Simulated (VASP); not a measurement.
# Fe (Fm-3m) in VASP: single point with PBE

Aim: the single point of Fe with PBE.

Program: VASP 6.6.1. These are calculated values, not measurements. Logs are shortened: lines on timing, memory, paths and dates and some standing lists are left out, and cuts for length are marked.

**1. The cell of the first run**

Symmetry: Fm-3m, No. 225, cubic system. Conventional cell: a = 3.591 Å, b = 3.591 Å, c = 3.591 Å, α = 90.00°, β = 90.00°, γ = 90.00°. Within 3.4 Å of Fe (site symmetry m-3m) lie 12 Fe at 2.54 Å.

This isn't the form of Fe at room conditions, which is bcc.

**2. Single point, PBE, collinear spin, ferromagnetic start**

The input, INCAR:

```
SYSTEM = Fe
ALGO = Normal
EDIFF = 1E-6
ENCUT = 520
GGA = PE
ISIF = 2
ISMEAR = -1
ISPIN = 2
ISYM = 0
LASPH = .True.
LCHARG = .False.
LMAXMIX = 4
LORBIT = 11
LREAL = .False.
LWAVE = .False.
MAGMOM = 4 4
NBANDS = 19
NELM = 150
PREC = Accurate
SIGMA = 0.1
```

The input, KPOINTS:

```
k-points
0
Gamma
  7 14 14
  0 0 0
```

The input, POSCAR:

```
Fe
1.0
    0.0000000000      3.5910000000      3.5910000000
    1.7955000000      0.0000000000      1.7955000000
    1.7955000000      1.7955000000      0.0000000000
Fe
2
Direct
    0.0000000000      0.0000000000      0.0000000000
    0.5000000000      0.0000000000      0.0000000000
```

Potentials or basis: VASP PAW PBE potentials, release 64 (Fe).

On the command line:

```sh
> cat potpaw_PBE.64/Fe/POTCAR > POTCAR
> mpirun -np 1 vasp_std > vasp.out
```

OUTCAR:

```text
SYSTEM = Fe
   EDIFF = 1E-6
   ENCUT = 520
   GGA = PE
   ISIF = 2
   ISMEAR = -1
   ISPIN = 2
   ISYM = 0
   LASPH = .True.
   LORBIT = 11
   LREAL = .False.
   NELM = 150
   PREC = Accurate

 ion  position               nearest neighbor table
   1  0.000  0.000  0.000-   2 2.54   2 2.54   2 2.54   2 2.54   2 2.54   2 2.54
   2  0.500  0.000  0.000-   1 2.54   1 2.54   1 2.54   1 2.54   1 2.54   1 2.54

IMPORTANT INFORMATION: All symmetrisations will be switched off!
NOSYMM: (Re-)initialisation of all symmetry stuff for point group C_1.

----------------------------------------------------------------------------------------

                                     Primitive cell

  volume of cell :      23.1535

  direct lattice vectors                    reciprocal lattice vectors
     0.000000000  3.591000000  3.591000000    -0.139236981  0.139236981  0.139236981
     1.795500000  0.000000000  1.795500000     0.278473963 -0.278473963  0.278473963
     1.795500000  1.795500000  0.000000000     0.278473963  0.278473963 -0.278473963

  length of vectors
     5.078440902  2.539220451  2.539220451     0.241165526  0.482331052  0.482331052

  position of ions in fractional coordinates (direct lattice)
     0.000000000  0.000000000  0.000000000
     0.500000000  0.000000000  0.000000000

  ion indices of the primitive-cell ions
   primitive index   ion index
                 1           1
                 2           2

----------------------------------------------------------------------------------------

 KPOINTS: k-points

Automatic generation of k-mesh.
 Grid dimensions read from file:
 generate k-points for:    7   14   14

 Generating k-lattice:

  Cartesian coordinates                     Fractional coordinates (reciprocal lattice)
    -0.019890997  0.019890997  0.019890997     0.142857143  0.000000000  0.000000000
     0.019890997 -0.019890997  0.019890997     0.000000000  0.071428571  0.000000000
     0.019890997  0.019890997 -0.019890997     0.000000000  0.000000000  0.071428571

  Length of vectors
     0.034452218  0.034452218  0.034452218

  Shift w.r.t. Gamma in fractional coordinates (k-lattice)
     0.000000000  0.000000000  0.000000000

 -----------------------------------------------------------------------------
|                                                                             |
|           W    W    AA    RRRRR   N    N  II  N    N   GGGG   !!!           |
|           W    W   A  A   R    R  NN   N  II  NN   N  G    G  !!!           |
|           W    W  A    A  R    R  N N  N  II  N N  N  G       !!!           |
|           W WW W  AAAAAA  RRRRR   N  N N  II  N  N N  G  GGG   !            |
|           WW  WW  A    A  R   R   N   NN  II  N   NN  G    G                |
|           W    W  A    A  R    R  N    N  II  N    N   GGGG   !!!           |
|                                                                             |
|     Your reciprocal lattice and k-lattice belong to different lattice       |
|     classes:                                                                |
|                                                                             |
|        The reciprocal lattice is rhombohedral (trigonal),                   |
|        whereas your k-lattice is body-centered cubic.                       |
|                                                                             |
|     Results are often still useful ...                                      |
|                                                                             |
 -----------------------------------------------------------------------------

 Subroutine IBZKPT returns following result:
 ===========================================

 Found    688 irreducible k-points:

 Following reciprocal coordinates:
            Coordinates               Weight
  0.000000  0.000000  0.000000      1.000000
  0.142857  0.000000  0.000000      2.000000
  0.285714  0.000000  0.000000      2.000000
  0.428571  0.000000  0.000000      2.000000
  0.000000  0.071429  0.000000      2.000000
  0.000000  0.000000 -0.071429      2.000000
[... 16 lines left out ...]
 -0.142857  0.071429  0.000000      2.000000
  0.142857  0.000000 -0.071429      2.000000
 [... further k-points ...]
   k-points           NKPTS =    688   k-points in BZ     NKDIM =    688   number of bands    NBANDS=     19
   number of dos      NEDOS =    301   number of ions     NIONS =      2
   total plane-waves  NPLWV =  16000
   dimension x,y,z NGX =    40 NGY =   20 NGZ =   20
   dimension x,y,z NGXF=    80 NGYF=   40 NGZF=   40
   ions per type =               2
   NGX,Y,Z   is equivalent  to a cutoff of  13.09, 13.09, 13.09 a.u.
   NGXF,Y,Z  is equivalent  to a cutoff of  26.19, 26.19, 26.19 a.u.
 SYSTEM =  Fe
   PREC   = accura    normal or accurate (medium, high low for compatibility)
   ISTART =      0    job   : 0-new  1-cont  2-samecut
   ICHARG =      2    charge: 1-file 2-atom 10-const
   ISPIN  =      2    spin polarized calculation?
   LNONCOLLINEAR =      F non collinear calculations
   LSORBIT =      F    spin-orbit coupling
   LASPH  =      T    aspherical Exc in radial PAW
   ENCUT  =  520.0 eV  38.22 Ry    6.18 a.u.   9.44  4.72  4.72*2*pi/ulx,y,z
   NELM   =    150;   NELMIN=  2; NELMDL= -5     # of ELM steps
   EDIFF  = 0.1E-05   stopping-criterion for ELM
   LREAL  =      F    real-space projection
   EDIFFG = 0.1E-04   stopping-criterion for IOM
   NSW    =      0    number of steps for IOM
   IBRION =     -1    ionic relax: 0-MD 1-quasi-New 2-CG
   NFREE  =      0    steps in history (QN), initial steepest desc. (CG)
   ISIF   =      2    stress and relaxation
   ISYM   =      0    0-nonsym 1-usesym 2-fastsym
   POTIM  = 0.5000    time-step for ionic-motion
   TEBEG  =    0.0;   TEEND  =   0.0 temperature during run
   PSTRESS=    0.0 pullay stress
   NELECT =      16.0000    total number of electrons
   NUPDOWN=      -1.0000    fix difference up-down
   EMIN   =  10.00;   EMAX   =-10.00  energy-range for DOS
   EFERMI =   0.00;   METHOD = LEGACY
   ISMEAR =    -1;   SIGMA  =   0.10  broadening in eV -4-tet -1-fermi 0-gaus
   EFERMI_NEDOS =   21; number of points for ismear=-14 and -15
   IALGO  =     38    algorithm
   IMIX   =      4    mixing-type and parameters
     AMIX     =   0.40;   BMIX     =  1.00
     AMIX_MAG =   1.60;   BMIX_MAG =  1.00
  volume/ion in A,a.u.               =      11.58        78.12
  Fermi-wavevector in a.u.,A,eV,Ry     =   1.447358  2.735111 28.502115  2.094846
  Thomas-Fermi vector in A             =   2.565322
   LORBIT       =     11    0 simple, 1 ext, 2 COOP (PROOUT), +10 PAW based schemes
   GGA     = PE    functional components
   LHFCALC =     F    Hartree Fock is set to
   AEXX    =    0.0000 exact exchange contribution
   IVDW    =     0    specifies the selected vdW correction
   LEPSILON=     F    determine dielectric tensor
   LRPA    =     F    only Hartree local field effects (RPA)
 spin polarized calculation
  energy-cutoff  :      520.00
  volume of cell :       23.15
 maximum number of plane-waves:       636
 NGX is ok and might be reduce to    40

 number of electron      16.0000001 magnetization       4.8805020

 Free energy of the ion-electron system (eV)
  ---------------------------------------------------
  ext. energy  EPLUGINS =         0.00000000
  ---------------------------------------------------
  free energy    TOTEN  =       -16.19987252 eV

  energy without entropy =      -16.10406530  energy(sigma->0) =      -16.15196891

 E-fermi :   5.7736     XC(G=0): -12.9986

 val. band max:        5.7715455629   @ k =   0.1429   0.1429   0.0714
 cond. band min:       5.7821934168   @ k =   0.0000   0.3571   0.0000
 fundamental gap:      0.0106478538
 Fermi energy:         5.7735946623

 spin component 1

 k-point     1 :       0.0000    0.0000    0.0000
  band No.  band energies     occupation
      1      -2.7263      1.00000
      2       0.8473      1.00000
      3       3.2285      1.00000
      4       3.2286      1.00000
      5       3.4066      1.00000
      6       3.4066      1.00000
[... 11 lines left out ...]
     18      32.2504      0.00000
     19      32.2519      0.00000

 k-point     2 :       0.1429    0.0000    0.0000
  band No.  band energies     occupation
      1      -2.5296      1.00000
      2       0.8032      1.00000
      3       3.2668      1.00000
      4       3.2668      1.00000
      5       3.3473      1.00000
      6       3.4571      1.00000
[... 11 lines left out ...]
     18      30.2578      0.00000
     19      31.9214      0.00000

 k-point     3 :       0.2857    0.0000    0.0000
  band No.  band energies     occupation
      1      -1.9593      1.00000
      2       0.5583      1.00000
      3       3.2012      1.00000
      4       3.3711      1.00000
      5       3.3712      1.00000
      6       3.5652      1.00000
[... 11 lines left out ...]
     18      30.1724      0.00000
     19      31.3298      0.00000

 k-point     4 :       0.4286    0.0000    0.0000
  band No.  band energies     occupation
      1      -1.0907      1.00000
      2      -0.1230      1.00000
      3       3.0696      1.00000
      4       3.1648      1.00000
      5       3.5066      1.00000
      6       3.5066      1.00000
[... 407 lines left out ...]
     18      30.7743      0.00000
     19      30.9558      0.00000

 k-point    23 :      -0.1429    0.0714    0.0000
  band No.  band energies     occupation
      1      -2.2082      1.00000
      2       0.8785      1.00000
      3       3.1785      1.00000
      4       3.2403      1.00000
      5       3.3933      1.00000
      6       3.5317      1.00000
[... 11 lines left out ...]
     18      29.5828      0.00000
     19      30.9723      0.00000

 k-point    24 :       0.1429    0.0000   -0.0714
  band No.  band energies     occupation
      1      -2.2082      1.00000
      2       0.8785      1.00000
      3       3.1785      1.00000
      4       3.2403      1.00000
      5       3.3933      1.00000
      6       3.5317      1.00000
[... 11 lines left out ...]
     18      29.5828      0.00000
     19      30.9723      0.00000

 [... further k-points ...]

 spin component 2

 k-point     1 :       0.0000    0.0000    0.0000
  band No.  band energies     occupation
      1      -2.4840      1.00000
      2       2.1750      1.00000
      3       5.6131      0.83270
      4       5.6132      0.83257
      5       5.6132      0.83257
      6       5.6427      0.78733
[... 11 lines left out ...]
     18      32.6302      0.00000
     19      32.6303      0.00000

 k-point     2 :       0.1429    0.0000    0.0000
  band No.  band energies     occupation
      1      -2.2863      1.00000
      2       1.9922      1.00000
      3       5.4731      0.95278
      4       5.5295      0.91986
      5       5.6701      0.73792
      6       5.6701      0.73780
[... 11 lines left out ...]
     18      30.7383      0.00000
     19      32.3903      0.00000

 k-point     3 :       0.2857    0.0000    0.0000
  band No.  band energies     occupation
      1      -1.7091      1.00000
      2       1.3455      1.00000
      3       4.9761      0.99966
      4       5.3109      0.99031
      5       5.7822      0.47851
      6       5.7823      0.47831
[... 11 lines left out ...]
     18      30.9055      0.00000
     19      31.9264      0.00000

 k-point     4 :       0.4286    0.0000    0.0000
  band No.  band energies     occupation
      1      -0.8073      1.00000
      2       0.2963      1.00000
      3       4.8689      0.99988
      4       5.0455      0.99931
      5       5.8906      0.23677
      6       5.8907      0.23663
[... 407 lines left out ...]
     18      31.1871      0.00000
     19      31.4768      0.00000

 k-point    23 :      -0.1429    0.0714    0.0000
  band No.  band energies     occupation
      1      -1.9621      1.00000
      2       1.9717      1.00000
      3       5.0563      0.99923
      4       5.3876      0.97936
      5       5.6275      0.81172
      6       5.7552      0.54585
[... 11 lines left out ...]
     18      30.2668      0.00000
     19      31.2953      0.00000

 k-point    24 :       0.1429    0.0000   -0.0714
  band No.  band energies     occupation
      1      -1.9621      1.00000
      2       1.9717      1.00000
      3       5.0563      0.99923
      4       5.3876      0.97937
      5       5.6275      0.81162
      6       5.7552      0.54597
[... 11 lines left out ...]
     18      30.2668      0.00000
     19      31.2953      0.00000

 [... further k-points ...]
[... 5 lines left out ...]
  --------------------------------------------------------------------------------------
  -------------------------------------------------------------------------------------
  Total        0.6778027      0.6778170      0.6782599      0.0000038     -0.0000098      0.0000046
  in kB       46.9026820     46.9036705     46.9343143      0.0002621     -0.0006771      0.0003155
  external PRESSURE =      46.9135556 kB  Pullay stress =       0.0000000 kB

 VOLUME and BASIS-vectors are now :
 -----------------------------------------------------------------------------
  energy-cutoff  :      520.00
  volume of cell :       23.15
      direct lattice vectors                 reciprocal lattice vectors
     0.000000000  3.591000000  3.591000000    -0.139236981  0.139236981  0.139236981
     1.795500000  0.000000000  1.795500000     0.278473963 -0.278473963  0.278473963
     1.795500000  1.795500000  0.000000000     0.278473963  0.278473963 -0.278473963

 POSITION                                       TOTAL-FORCE (eV/Angst)
 -----------------------------------------------------------------------------------
      0.00000      0.00000      0.00000        -0.000000      0.000000      0.000000
      0.00000      1.79550      1.79550         0.000000     -0.000000     -0.000000
 -----------------------------------------------------------------------------------
    total drift:                               -0.000000      0.000000      0.000000

  FREE ENERGIE OF THE ION-ELECTRON SYSTEM (eV)
  ---------------------------------------------------
  free  energy   TOTEN  =       -16.1998725195 eV

  energy  without entropy=      -16.1040653036  energy(sigma->0) =      -16.15196891

 total charge

# of ion       s       p       d       tot
------------------------------------------
    1        0.487   0.528   6.216   7.231
    2        0.487   0.528   6.216   7.231
--------------------------------------------------
tot          0.974   1.056  12.433  14.463

 magnetization (x)

# of ion       s       p       d       tot
------------------------------------------
    1       -0.017  -0.047   2.496   2.432
    2       -0.017  -0.047   2.496   2.432
--------------------------------------------------
tot         -0.034  -0.094   4.991   4.863
```

It took 6.9 min on 1 thread of Intel Xeon Platinum 8375C at 2.90GHz (Ice Lake), shared host; peak memory 0.5 GiB.

Results:

- Free energy: -16.1999 eV
- Pressure: 4.7 GPa
- Net moment: 4.88 μB per cell
- Site moments: Fe +2.43 μB
- Valence electrons inside the program's atomic spheres: Fe 7.23

Levels at points of the mesh, in eV from the Fermi level:
Spin up:
```csv
k point,band 7,band 8,band 9,band 10,band 11,band 12,band 13,band 14
"(0.00, 0.00, 0.00)",-2.37,-1.33,-1.33,-0.35,-0.35,-0.09,6.42,20.77
"(0.00, 0.50, 0.00)",-0.35,-0.35,-0.09,-0.05,-0.05,2.62,6.42,9.68
"(0.00, 0.00, 0.50)",-0.35,-0.35,-0.09,-0.05,-0.05,2.62,6.42,9.68
"(0.00, 0.50, 0.50)",-0.35,-0.35,-0.09,-0.05,-0.05,2.62,6.42,9.68
```
Spin down:
| k point | band 2 | band 3 | band 4 | band 5 | band 6 | band 7 | band 8 | band 9 | band 10 | band 11 |
| --- | --- | --- | --- | --- | --- | --- | --- | --- | --- | --- |
| (0.00, 0.00, 0.00) | -3.60 | -0.16 | -0.16 | -0.16 | -0.13 | -0.13 | 0.06 | 1.52 | 1.52 | 2.35 |
| (0.00, 0.50, 0.00) | -3.37 | -2.62 | -0.13 | -0.13 | 0.06 | 2.35 | 2.35 | 2.47 | 2.49 | 2.49 |
| (0.00, 0.00, 0.50) | -3.37 | -2.62 | -0.13 | -0.13 | 0.06 | 2.35 | 2.35 | 2.47 | 2.49 | 2.49 |
| (0.00, 0.50, 0.50) | -3.37 | -2.62 | -0.13 | -0.13 | 0.06 | 2.35 | 2.35 | 2.47 | 2.49 | 2.49 |

Caveat: the cell stands under pressure.
